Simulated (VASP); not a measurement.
# As in VASP: single point with r2SCAN+rVV10

Aim: the single point of As with r2SCAN+rVV10.

Everything below comes from runs of VASP 6.6.1. Logs are shortened: lines on timing, memory, paths and dates and some standing lists are left out, and cuts for length are marked.

## (1) The cell of the first run

The cell holds a sheet with vacuum, 2 atoms: a = 3.560 Å, b = 3.560 Å, c = 26.600 Å, α = 90.00°, β = 90.00°, γ = 120.00°.

## (2) Single point, r2SCAN+rVV10

The input, POSCAR:

```
As
1.0
    3.5595565951      0.0000000000      0.0000000000
   -1.7797782976      3.0826664376      0.0000000000
    0.0000000000      0.0000000000     26.6000000028
As
2
Direct
    0.3333333333      0.6666666667      0.2636903860
    0.6666666667      0.3333333333      0.3152569824
```

The input, INCAR.step1:

```
SYSTEM = As
  PREC = Accurate
  ENCUT = 440
  ISMEAR = 0
  SIGMA = 0.03
  LREAL = .False.
  LASPH = .True.
  NELM = 120
  LDIPOL = .True.
  IDIPOL = 3
  DIPOL = 0.5 0.5 0.289
  NBANDS = 12
  GGA = PE
  ALGO = Normal
  EDIFF = 1E-5
  LWAVE = .True.
  LCHARG = .False.
  GGA_COMPAT = .False.
  NELMDL = -8
```

The input, INCAR.step2:

```
SYSTEM = As
  PREC = Accurate
  ENCUT = 440
  EDIFF = 1E-6
  ISMEAR = 0
  SIGMA = 0.03
  LREAL = .False.
  LASPH = .True.
  NELM = 120
  ALGO = Normal
  ISIF = 2
  LWAVE = .False.
  LCHARG = .False.
  LDIPOL = .True.
  IDIPOL = 3
  DIPOL = 0.5 0.5 0.289
  METAGGA = R2SCAN
  LMIXTAU = .True.
  LUSE_VDW = .True.
  IVDW_NL = 2
  BPARAM = 11.95
  CPARAM = 0.0093
  NBANDS = 12
  ISTART = 1
  GGA_COMPAT = .False.
```

The input, KPOINTS:

```
Automatic mesh
0
Gamma
  12 12 1
  0 0 0
```

Potentials or basis: VASP PAW PBE potentials, release 64 (As).

On the command line:

```
> cat potpaw_PBE.64/As/POTCAR > POTCAR
> cp INCAR.step1 INCAR
> mpirun -np 1 vasp_std > vasp.out
> cp INCAR.step2 INCAR
> mpirun -np 1 vasp_std > vasp.out
```

OUTCAR:

```text
SYSTEM = As
   PREC = Accurate
   ENCUT = 440
   EDIFF = 1E-6
   ISMEAR = 0
   LREAL = .False.
   LASPH = .True.
   NELM = 120
   ISIF = 2
   METAGGA = R2SCAN
   IVDW_NL = 2
   BPARAM = 11.95
   ISTART = 1

 ion  position               nearest neighbor table
   1  0.333  0.667  0.264-   2 2.47   2 2.47   2 2.47
   2  0.667  0.333  0.315-   1 2.47   1 2.47   1 2.47

  LATTYP: Found a hexagonal cell.
 ALAT       =     3.5595565951
 C/A-ratio  =     7.4728408700

  Lattice vectors:

 A1 = (   3.5595565951,   0.0000000000,   0.0000000000)
 A2 = (  -1.7797782976,   3.0826664376,   0.0000000000)
 A3 = (   0.0000000000,   0.0000000000,  26.6000000028)

Analysis of symmetry for initial positions (statically):
=====================================================================
 Subroutine PRICEL returns:
 Original cell was already a primitive cell.

 Routine SETGRP: Setting up the symmetry group for a
 hexagonal supercell.

 Subroutine GETGRP returns: Found 12 space group operations
 (whereof  6 operations were pure point group operations)
 out of a pool of 24 trial point group operations.

The static configuration has the point symmetry C_3v.
 The point group associated with its full space group is D_3d.

Analysis of symmetry for dynamics (positions and initial velocities):
=====================================================================
 Subroutine PRICEL returns:
 Original cell was already a primitive cell.

 Routine SETGRP: Setting up the symmetry group for a
 hexagonal supercell.

 Subroutine GETGRP returns: Found 12 space group operations
 (whereof  6 operations were pure point group operations)
 out of a pool of 24 trial point group operations.

The dynamic configuration has the point symmetry C_3v.
 The point group associated with its full space group is D_3d.

 Subroutine INISYM returns: Found 12 space group operations
 (whereof  6 operations are pure point group operations),
 and found     1 'primitive' translations

----------------------------------------------------------------------------------------

                                     Primitive cell

  volume of cell :     291.8798

  direct lattice vectors                    reciprocal lattice vectors
     3.559556595  0.000000000  0.000000000     0.280933867  0.162197244  0.000000000
[... 93 lines left out ...]
   EMIN   =  10.00;   EMAX   =-10.00  energy-range for DOS
   EFERMI =   0.00;   METHOD = LEGACY
   ISMEAR =     0;   SIGMA  =   0.03  broadening in eV -4-tet -1-fermi 0-gaus
   EFERMI_NEDOS =   21; number of points for ismear=-14 and -15
   IALGO  =     38    algorithm
   IMIX   =      4    mixing-type and parameters
     AMIX     =   0.40;   BMIX     =  1.00
     AMIX_MAG =   1.60;   BMIX_MAG =  1.00
  volume/ion in A,a.u.               =     145.94       984.85
  Fermi-wavevector in a.u.,A,eV,Ry     =   0.531708  1.004783  3.846554  0.282714
  Thomas-Fermi vector in A             =   1.554858
   LORBIT       =      0    0 simple, 1 ext, 2 COOP (PROOUT), +10 PAW based schemes
   METAGGA = R2SCAN    functional components
   LHFCALC =     F    Hartree Fock is set to
   AEXX    =    0.0000 exact exchange contribution
   IVDW_NL    =     2    kernel type
   BPARAM     =11.9500
   IVDW    =     0    specifies the selected vdW correction
   LEPSILON=     F    determine dielectric tensor
   LRPA    =     F    only Hartree local field effects (RPA)
 non-spin polarized calculation
 Gauss-broadening in eV      SIGMA  =   0.03
  energy-cutoff  :      440.00
  volume of cell :      291.88
 maximum number of plane-waves:      6180
   NGX = 13   NGY = 13   NGZ = 91

 number of electron      10.0000000 magnetization

 dipolmoment           0.000000      0.000000      0.000002 electrons x Angstroem

 Free energy of the ion-electron system (eV)
  ---------------------------------------------------
  ext. energy  EPLUGINS =         0.00000000
  ---------------------------------------------------
  free energy    TOTEN  =       -28.99568562 eV

  energy without entropy =      -28.99568562  energy(sigma->0) =      -28.99568562

 E-fermi :  -4.0474     XC(G=0):  -1.9283

 val. band max:       -4.2449373799   @ k =   0.0000   0.0000   0.0000
 cond. band min:      -2.3069757628   @ k =   0.3333  -0.0000   0.0000
 fundamental gap:      1.9379616171
 Fermi energy:        -4.0474293681

 k-point     1 :       0.0000    0.0000    0.0000
  band No.  band energies     occupation
      1     -18.5454      2.00000
      2     -11.5727      2.00000
      3      -4.7733      2.00000
      4      -4.2449      2.00000
      5      -4.2449      2.00000
      6      -1.6861      0.00000
      7      -0.3956      0.00000
      8      -0.3956      0.00000
      9       1.2271      0.00000
     10       1.4294      0.00000
     11       1.7794      0.00000
     12       2.0360      0.00000
[... 256 lines left out ...]
 k-point    19 :       0.3333    0.3333    0.0000
  band No.  band energies     occupation
      1     -14.6363      2.00000
      2     -14.6363      2.00000
      3      -8.9405      2.00000
      4      -6.2924      2.00000
      5      -6.2924      2.00000
      6      -1.9453      0.00000
      7       0.8925      0.00000
      8       0.8925      0.00000
      9       4.5588      0.00000
     10       5.5052      0.00000
     11       5.5055      0.00000
     12       6.2463      0.00000

------------------------ aborting loop because EDIFF is reached ----------------------------------------

 vacuum level on the upper side and lower side of the slab       (xc-potential included)         0.059         0.057

  FORCE on cell =-STRESS in cart. coord.  units (eV):
  Direction    XX          YY          ZZ          XY          YZ          ZX
  --------------------------------------------------------------------------------------
  -------------------------------------------------------------------------------------
  Total        0.0937492      0.0937492      0.1242381     -0.0000000      0.0000000      0.0000000
  in kB        0.5146051      0.5146051      0.6819639     -0.0000000      0.0000000      0.0000000
  external PRESSURE =       0.5703914 kB  Pullay stress =       0.0000000 kB

 VOLUME and BASIS-vectors are now :
 -----------------------------------------------------------------------------
  energy-cutoff  :      440.00
  volume of cell :      291.88
      direct lattice vectors                 reciprocal lattice vectors
     3.559556595  0.000000000  0.000000000     0.280933867  0.162197244  0.000000000
    -1.779778298  3.082666438  0.000000000     0.000000000  0.324394488  0.000000000
     0.000000000  0.000000000 26.600000003     0.000000000  0.000000000  0.037593985

 POSITION                                       TOTAL-FORCE (eV/Angst)
 -----------------------------------------------------------------------------------
     -0.00000      2.05511      7.01416         0.000000     -0.000000     -0.100319
      1.77978      1.02756      8.38584        -0.000000      0.000000      0.100319
 -----------------------------------------------------------------------------------
    total drift:                               -0.000000     -0.000001      0.000047

  FREE ENERGIE OF THE ION-ELECTRON SYSTEM (eV)
  ---------------------------------------------------
  free  energy   TOTEN  =       -28.9956856222 eV

  energy  without entropy=      -28.9956856222  energy(sigma->0) =      -28.99568562

 vacuum level on the upper side and lower side of the slab         1.518         1.518
```

OUTCAR.step1:

```text
SYSTEM = As
   PREC = Accurate
   ENCUT = 440
   ISMEAR = 0
   LREAL = .False.
   LASPH = .True.
   NELM = 120
   GGA = PE
[... 506 lines left out ...]
     -0.00000      2.05511      7.01416         0.000000      0.000000     -0.522254
      1.77978      1.02756      8.38584        -0.000000      0.000000      0.522254
 -----------------------------------------------------------------------------------
    total drift:                                0.000000     -0.000000      0.000082

  FREE ENERGIE OF THE ION-ELECTRON SYSTEM (eV)
  ---------------------------------------------------
  free  energy   TOTEN  =        -9.3154329219 eV

  energy  without entropy=       -9.3154329219  energy(sigma->0) =       -9.31543292

 vacuum level on the upper side and lower side of the slab         1.447         1.446
```

It took 6.6 min on 1 thread of Intel Xeon 8481C, shared host; peak memory 0.75 GiB.

What came out:

- Free energy: -28.9957 eV
- Largest force: 0.100 eV/Å
- Band gap on the k mesh: 1.94 eV (least direct gap 2.45 eV)

Forces on the atoms (eV/Å):
```
As   0.000  0.000 -0.100
As   0.000  0.000  0.100
```

Caveat: the PAW data sets were made with another functional, which shifts forces and pressure a little.
